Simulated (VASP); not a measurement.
# Si21H11Cl4 in VASP: single point with PBEsol

Aim: the single point of Si21H11Cl4 with PBEsol.

All numbers are computed with VASP 6.6.1; they aren't measurements. Logs are shortened: lines on timing, memory, paths and dates and some standing lists are left out, and cuts for length are marked.

### 1 The cell of the first run

The cell holds a slab with vacuum, 36 atoms: a = 7.679 Å, b = 7.679 Å, c = 20.554 Å, α = 90.00°, β = 90.00°, γ = 90.00°.

### 2 Single point, PBEsol, collinear spin

File INCAR:

```
PREC = Accurate
ENCUT = 400
EDIFF = 1E-6
ISMEAR = 0
SIGMA = 0.05
LREAL = Auto
LASPH = T
NELM = 200
ALGO = Normal
ISIF = 2
LWAVE = F
LCHARG = F
ISPIN = 2
MAGMOM = 0 0 0 0 0 0 0 0 0 0 0 0 0 0 0 0 0 0 0 0 0 0 0 0 0 0 0 0.22 0 0 0 0 0 0 0 0
LORBIT = 11
GGA = PS
NBANDS = 90
GGA_COMPAT = F
NELMDL = -8
```

File KPOINTS:

```
regular mesh
0
Gamma
  2 2 1
```

File POSCAR:

```
Si21H11Cl4
1.0
    7.6791800000      0.0000000000      0.0000000000
    0.0000000000      7.6791800000      0.0000000000
    0.0000000000      0.0000000000     20.5543620000
H Si Cl
11 21 4
Direct
    0.4093920184      0.0000000000      0.0486514736
    0.0906079816      0.0000000000      0.0486514736
    0.9093920184      0.0000000000      0.0486514736
    0.5906079816      0.0000000000      0.0486514736
    0.4093920184      0.5000000000      0.0486514736
    0.0906079816      0.5000000000      0.0486514736
    0.9093920184      0.5000000000      0.0486514736
    0.5906079816      0.5000000000      0.0486514736
    0.8171868611      0.0570700257      0.4138829996
    0.2625276397      0.4499381444      0.4136153679
    0.7657903578      0.5133097544      0.4310004854
    0.2500000000      0.0000000000      0.0907593240
    0.7500000000      0.0000000000      0.0907593240
    0.2500000000      0.5000000000      0.0907593240
    0.7500000000      0.5000000000      0.0907593240
    0.2500307324      0.2515888415      0.1523122926
    0.7400435984      0.2459314666      0.1556426806
    0.2610369857      0.7522896976      0.1576047945
    0.7568302866      0.7498886600      0.1571920354
   -0.0013816579      0.2530378244      0.2126811331
    0.4868722963      0.2301675439      0.2215750603
    0.0104202532      0.7498975151      0.2221458394
    0.5118990569      0.7533902057      0.2261464987
    0.0262880933      0.0111560088      0.2802244604
    0.5360606211     -0.0635661620      0.3197908064
    0.0176405554      0.4923067307      0.2835255602
    0.5075704698      0.4874085514      0.2801322172
    0.2968379436      0.1101617621      0.3122070147
    0.7888007574      0.0987433554      0.3435208546
    0.2678878474      0.4073648489      0.3424302832
    0.7614695840      0.3965599192      0.3253384367
    0.7720233150      0.4241991984      0.4969723701
    0.5587941681      0.7621701796      0.4001447965
    0.5737646467      0.2480910722      0.4993338154
    1.0055888780      0.2991824648      0.5027248717
    0.7490916999      0.5882000422      0.5742486193
```

Potentials or basis: VASP PAW PBE potentials, release 64 (H, Si, Cl).

On the command line:

```
> cat potpaw_PBE.64/H/POTCAR potpaw_PBE.64/Si/POTCAR potpaw_PBE.64/Cl/POTCAR > POTCAR
> mpirun -np 1 vasp_std > vasp.out
```

OUTCAR:

```text
PREC = Accurate
   ENCUT = 400
   EDIFF = 1E-6
   ISMEAR = 0
   LREAL = Auto
   LASPH = T
   NELM = 200
   ISIF = 2
   ISPIN = 2
   LORBIT = 11
   GGA = PS
   NELMDL = -8

 ion  position               nearest neighbor table
   1  0.409  0.000  0.049-  12 1.50
   2  0.091  0.000  0.049-  12 1.50
   3  0.909  0.000  0.049-  13 1.50
   4  0.591  0.000  0.049-  13 1.50
   5  0.409  0.500  0.049-  14 1.50
   6  0.091  0.500  0.049-  14 1.50
   7  0.909  0.500  0.049-  15 1.50
   8  0.591  0.500  0.049-  15 1.50
   9  0.817  0.057  0.414-  29 1.50
  10  0.263  0.450  0.414-  30 1.50
  11  0.766  0.513  0.431-  32 1.52
  12  0.250  0.000  0.091-   1 1.50   2 1.50  16 2.31  18 2.35
  13  0.750  0.000  0.091-   3 1.50   4 1.50  17 2.31  19 2.36
  14  0.250  0.500  0.091-   5 1.50   6 1.50  16 2.29  18 2.38
  15  0.750  0.500  0.091-   7 1.50   8 1.50  19 2.36  17 2.36
  16  0.250  0.252  0.152-  14 2.29  20 2.30  12 2.31  21 2.32
  17  0.740  0.246  0.156-  20 2.31  13 2.31  15 2.36  21 2.37
[... 5 lines left out ...]
  23  0.512  0.753  0.226-  27 2.32  19 2.36  18 2.39  25 2.39
  24  0.026  0.011  0.280-  28 2.31  20 2.33  22 2.34  29 2.34
  25  0.536  0.936  0.320-  33 2.13  28 2.28  29 2.36  23 2.39  21 3.05
  26  0.018  0.492  0.284-  31 2.27  22 2.35  20 2.35  30 2.36
  27  0.508  0.487  0.280-  31 2.27  21 2.32  23 2.32  30 2.32
  28  0.297  0.110  0.312-  25 2.28  24 2.31  30 2.38  21 2.54
  29  0.789  0.099  0.344-   9 1.50  31 2.33  24 2.34  25 2.36
  30  0.268  0.407  0.342-  10 1.50  27 2.32  26 2.36  28 2.38
  31  0.761  0.397  0.325-  26 2.27  27 2.27  29 2.33  20 3.15
  32  0.772  0.424  0.497-  11 1.52  36 2.03  34 2.04  35 2.04
  33  0.559  0.762  0.400-  25 2.13
  34  0.574  0.248  0.499-  32 2.04
  35  0.006  0.299  0.503-  32 2.04
  36  0.749  0.588  0.574-  32 2.03

  LATTYP: Found a simple tetragonal cell.
 ALAT       =     7.6791800000
 C/A-ratio  =     2.6766350053

  Lattice vectors:

 A1 = (   7.6791800000,   0.0000000000,   0.0000000000)
 A2 = (   0.0000000000,   7.6791800000,   0.0000000000)
 A3 = (   0.0000000000,   0.0000000000,  20.5543620000)

Analysis of symmetry for initial positions (statically):
=====================================================================
 Subroutine PRICEL returns:
 Original cell was already a primitive cell.

 Routine SETGRP: Setting up the symmetry group for a
 simple tetragonal supercell.

 Subroutine GETGRP returns: Found  1 space group operations
 (whereof  1 operations were pure point group operations)
 out of a pool of 16 trial point group operations.

The static configuration has the point symmetry C_1 .

Analysis of symmetry for dynamics (positions and initial velocities):
=====================================================================
 Subroutine PRICEL returns:
 Original cell was already a primitive cell.

 Routine SETGRP: Setting up the symmetry group for a
 simple tetragonal supercell.

 Subroutine GETGRP returns: Found  1 space group operations
 (whereof  1 operations were pure point group operations)
 out of a pool of 16 trial point group operations.

The dynamic configuration has the point symmetry C_1 .

Analysis of structural, dynamic, and magnetic symmetry:
=====================================================================
 Subroutine PRICEL returns:
 Original cell was already a primitive cell.

 Routine SETGRP: Setting up the symmetry group for a
 simple tetragonal supercell.

 Subroutine GETGRP returns: Found  1 space group operations
 (whereof  1 operations were pure point group operations)
 out of a pool of 16 trial point group operations.

The overall configuration has the point symmetry C_1 .

 Subroutine INISYM returns: Found  1 space group operations
 (whereof  1 operations are pure point group operations),
 and found     1 'primitive' translations

[... 122 lines left out ...]
  0.500000  0.500000  0.000000      1.000000
   k-points           NKPTS =      4   k-points in BZ     NKDIM =      4   number of bands    NBANDS=     90
   number of dos      NEDOS =    301   number of ions     NIONS =     36
   total plane-waves  NPLWV = 350000
   dimension x,y,z NGX =    50 NGY =   50 NGZ =  140
   dimension x,y,z NGXF=   100 NGYF=  100 NGZF=  280
   ions per type =              11  21   4
   NGX,Y,Z   is equivalent  to a cutoff of  10.82, 10.82, 11.32 a.u.
   NGXF,Y,Z  is equivalent  to a cutoff of  21.65, 21.65, 22.65 a.u.
 SYSTEM =  unknown system
   PREC   = accura    normal or accurate (medium, high low for compatibility)
   ISTART =      0    job   : 0-new  1-cont  2-samecut
   ICHARG =      2    charge: 1-file 2-atom 10-const
   ISPIN  =      2    spin polarized calculation?
   LNONCOLLINEAR =      F non collinear calculations
   LSORBIT =      F    spin-orbit coupling
   LASPH  =      T    aspherical Exc in radial PAW
   ENCUT  =  400.0 eV  29.40 Ry    5.42 a.u.  12.52 12.52 33.52*2*pi/ulx,y,z
   NELM   =    200;   NELMIN=  2; NELMDL= -8     # of ELM steps
   EDIFF  = 0.1E-05   stopping-criterion for ELM
   LREAL  =      T    real-space projection
   EDIFFG = 0.1E-04   stopping-criterion for IOM
   NSW    =      0    number of steps for IOM
   IBRION =     -1    ionic relax: 0-MD 1-quasi-New 2-CG
   NFREE  =      0    steps in history (QN), initial steepest desc. (CG)
   ISIF   =      2    stress and relaxation
   ISYM   =      2    0-nonsym 1-usesym 2-fastsym
   POTIM  = 0.5000    time-step for ionic-motion
   TEBEG  =    0.0;   TEEND  =   0.0 temperature during run
   PSTRESS=    0.0 pullay stress
   NELECT =     123.0000    total number of electrons
   NUPDOWN=      -1.0000    fix difference up-down
   EMIN   =  10.00;   EMAX   =-10.00  energy-range for DOS
   EFERMI =   0.00;   METHOD = LEGACY
   ISMEAR =     0;   SIGMA  =   0.05  broadening in eV -4-tet -1-fermi 0-gaus
   EFERMI_NEDOS =   21; number of points for ismear=-14 and -15
   IALGO  =     38    algorithm
   IMIX   =      4    mixing-type and parameters
     AMIX     =   0.40;   BMIX     =  1.00
     AMIX_MAG =   1.60;   BMIX_MAG =  1.00
  volume/ion in A,a.u.               =      33.67       227.21
  Fermi-wavevector in a.u.,A,eV,Ry     =   0.763599  1.442993  7.933330  0.583083
  Thomas-Fermi vector in A             =   1.863316
   LORBIT       =     11    0 simple, 1 ext, 2 COOP (PROOUT), +10 PAW based schemes
   GGA     = PS    functional components
   LHFCALC =     F    Hartree Fock is set to
   AEXX    =    0.0000 exact exchange contribution
   IVDW    =     0    specifies the selected vdW correction
   LEPSILON=     F    determine dielectric tensor
   LRPA    =     F    only Hartree local field effects (RPA)
 spin polarized calculation
 Gauss-broadening in eV      SIGMA  =   0.05
  energy-cutoff  :      400.00
  volume of cell :     1212.09
 maximum number of plane-waves:     22027
   NGX = 25   NGY = 25   NGZ = 67

 number of electron     122.9999988 magnetization       0.0003216

 number of electron     122.9999988 magnetization      -0.0001146

 Free energy of the ion-electron system (eV)
  ---------------------------------------------------
  ext. energy  EPLUGINS =         0.00000000
  ---------------------------------------------------
  free energy    TOTEN  =      -164.57569704 eV

  energy without entropy =     -164.57565115  energy(sigma->0) =     -164.57567410

 E-fermi :   0.0585     XC(G=0):  -5.0220

 val. band max:       -0.0611443244   @ k =   0.0000   0.5000   0.0000
 cond. band min:       0.1781861895   @ k =   0.5000   0.0000   0.0000
 fundamental gap:      0.2393305139
 Fermi energy:         0.0585207059

 spin component 1

 k-point     1 :       0.0000    0.0000    0.0000
  band No.  band energies     occupation
      1     -17.5366      1.00000
      2     -16.6309      1.00000
      3     -16.6252      1.00000
      4     -16.2606      1.00000
      5     -12.1366      1.00000
      6     -10.9244      1.00000
[... 293 lines left out ...]
     72       2.9347      0.00000
     73       2.9587      0.00000
 Fermi energy:         0.0585207059

 spin component 2

 k-point     1 :       0.0000    0.0000    0.0000
  band No.  band energies     occupation
      1     -17.5366      1.00000
      2     -16.6309      1.00000
      3     -16.6252      1.00000
      4     -16.2606      1.00000
      5     -12.1366      1.00000
      6     -10.9244      1.00000
[... 293 lines left out ...]
     72       2.9347      0.00000
     73       2.9588      0.00000
 [bands above 73 left out]

------------------------ aborting loop because EDIFF is reached ----------------------------------------

  FORCE on cell =-STRESS in cart. coord.  units (eV):
  Direction    XX          YY          ZZ          XY          YZ          ZX
  --------------------------------------------------------------------------------------
  -------------------------------------------------------------------------------------
  Total       18.2393829      4.0496148      1.5685339     -1.0457773      0.0400414     -0.8235059
  in kB       24.1094347      5.3529181      2.0733413     -1.3823439      0.0529281     -1.0885381
  external PRESSURE =      10.5118980 kB  Pullay stress =       0.0000000 kB

 VOLUME and BASIS-vectors are now :
 -----------------------------------------------------------------------------
  energy-cutoff  :      400.00
  volume of cell :     1212.09
      direct lattice vectors                 reciprocal lattice vectors
     7.679180000  0.000000000  0.000000000     0.130222237  0.000000000  0.000000000
     0.000000000  7.679180000  0.000000000     0.000000000  0.130222237  0.000000000
     0.000000000  0.000000000 20.554362000     0.000000000  0.000000000  0.048651474

 POSITION                                       TOTAL-FORCE (eV/Angst)
 -----------------------------------------------------------------------------------
      3.14379      0.00000      1.00000        -0.496894     -0.058536     -0.113564
      0.69580      0.00000      1.00000         0.454463     -0.128399     -0.043084
      6.98338      0.00000      1.00000        -0.462093     -0.003514     -0.071476
      4.53539      0.00000      1.00000         0.461714     -0.129992     -0.040342
      3.14379      3.83959      1.00000        -0.504312      0.064368     -0.130529
      0.69580      3.83959      1.00000         0.452709      0.189910     -0.047852
[... 28 lines left out ...]
      0.04292      2.29748     10.33319        -0.021242     -0.016078      0.097003
      5.75241      4.51689     11.80331        -0.009484      0.026941     -0.107695
 -----------------------------------------------------------------------------------
    total drift:                                0.001120     -0.001648      0.007630

  FREE ENERGIE OF THE ION-ELECTRON SYSTEM (eV)
  ---------------------------------------------------
  free  energy   TOTEN  =      -164.5756970378 eV

  energy  without entropy=     -164.5756511540  energy(sigma->0) =     -164.57567410

 total charge

# of ion       s       p       d       tot
------------------------------------------
    1        0.560   0.018   0.000   0.578
    2        0.558   0.018   0.000   0.575
    3        0.559   0.018   0.000   0.577
    4        0.558   0.018   0.000   0.576
    5        0.561   0.018   0.000   0.578
    6        0.559   0.018   0.000   0.577
[... 28 lines left out ...]
   35        1.595   3.523   0.000   5.118
   36        1.595   3.520   0.000   5.115
--------------------------------------------------
tot         28.291  34.146   0.000  62.437

 magnetization (x)

# of ion       s       p       d       tot
------------------------------------------
    1        0.000   0.000   0.000   0.000
    2        0.000   0.000   0.000   0.000
    3        0.000   0.000   0.000   0.000
    4        0.000   0.000   0.000   0.000
    5        0.000   0.000   0.000   0.000
    6        0.000   0.000   0.000   0.000
[... 28 lines left out ...]
   35        0.000   0.000   0.000   0.000
   36        0.000   0.000   0.000   0.000
--------------------------------------------------
tot          0.000   0.000   0.000   0.000
```

Run time: 55 min. Hardware: 1 thread of Intel Xeon 8259CL, shared host; peak memory 1.2 GiB.

What came out:

| Item | Value |
| --- | --- |
| Free energy | -164.5757 eV |
| Largest force | 0.525 eV/Å |
| Net moment | 0.00 μB per cell |
| Valence electrons inside the program's atomic spheres | H 0.58, 0.57, 0.56 (each value once); Si 1.76, 1.74, 1.75, 1.70, 1.69, 1.71, 1.68, 1.72, 1.62, 1.67, 1.58 (each value once); Cl 5.10, 5.12 (each value once) |

Forces in eV/Å, atoms in the order of the input:
```
H   -0.497 -0.059 -0.114
H    0.454 -0.128 -0.043
H   -0.462 -0.004 -0.071
H    0.462 -0.130 -0.040
H   -0.504  0.064 -0.131
H    0.453  0.190 -0.048
H   -0.421 -0.102  0.001
H    0.477  0.132 -0.074
H   -0.012  0.010  0.067
H   -0.015 -0.002  0.003
H    0.027 -0.099  0.254
Si   0.149 -0.082 -0.123
Si   0.096 -0.152  0.018
Si   0.323  0.345 -0.076
Si  -0.339 -0.115  0.373
Si   0.014  0.031 -0.057
Si   0.021 -0.012  0.031
Si  -0.017 -0.049  0.027
Si   0.009  0.026  0.015
Si  -0.061 -0.027 -0.009
Si  -0.227 -0.017  0.086
Si  -0.016  0.013 -0.001
Si   0.038 -0.007 -0.013
Si  -0.100 -0.038 -0.035
Si   0.046 -0.003  0.021
Si   0.079  0.039  0.102
Si  -0.054  0.096  0.091
Si   0.320  0.209 -0.224
Si   0.005 -0.063  0.028
Si   0.003  0.003  0.002
Si  -0.017 -0.111 -0.078
Si   0.039 -0.045 -0.113
Cl  -0.214  0.042  0.070
Cl  -0.029  0.030  0.073
Cl  -0.021 -0.016  0.097
Cl  -0.009  0.027 -0.108
```

Levels at points of the mesh, in eV from the Fermi level:
Spin up:
```csv
k point,band 58,band 59,band 60,band 61,band 62,band 63,band 64,band 65
"(0.00, 0.00, 0.00)",-1.47,-1.44,-1.27,-1.04,-0.23,0.33,0.64,0.83
"(0.50, 0.00, 0.00)",-1.48,-1.35,-1.23,-1.00,0.12,0.82,1.14,1.27
"(0.00, 0.50, 0.00)",-1.77,-1.66,-1.26,-1.00,-0.12,0.48,0.98,1.24
"(0.50, 0.50, 0.00)",-1.86,-1.74,-1.38,-1.32,0.22,1.00,1.30,1.55
```
Spin down:
```
           k point  band 57  band 58  band 59  band 60  band 61  band 62  band 63  band 64  band 65  band 66
(0.00, 0.00, 0.00)    -1.58    -1.47    -1.44    -1.27    -1.04    -0.23     0.33     0.64     0.83     1.17
(0.50, 0.00, 0.00)    -1.93    -1.48    -1.35    -1.23    -1.00     0.12     0.82     1.14     1.27     1.47
(0.00, 0.50, 0.00)    -1.94    -1.77    -1.66    -1.26    -1.00    -0.12     0.48     0.98     1.24     1.36
(0.50, 0.50, 0.00)    -1.97    -1.86    -1.74    -1.38    -1.32     0.22     1.00     1.30     1.55     1.68
```

Caveat: the k points lie up to 0.41 Å⁻¹ apart; there is no dipole correction, which matters where the two faces differ; the PAW data sets were made with another functional, which shifts forces and pressure a little.
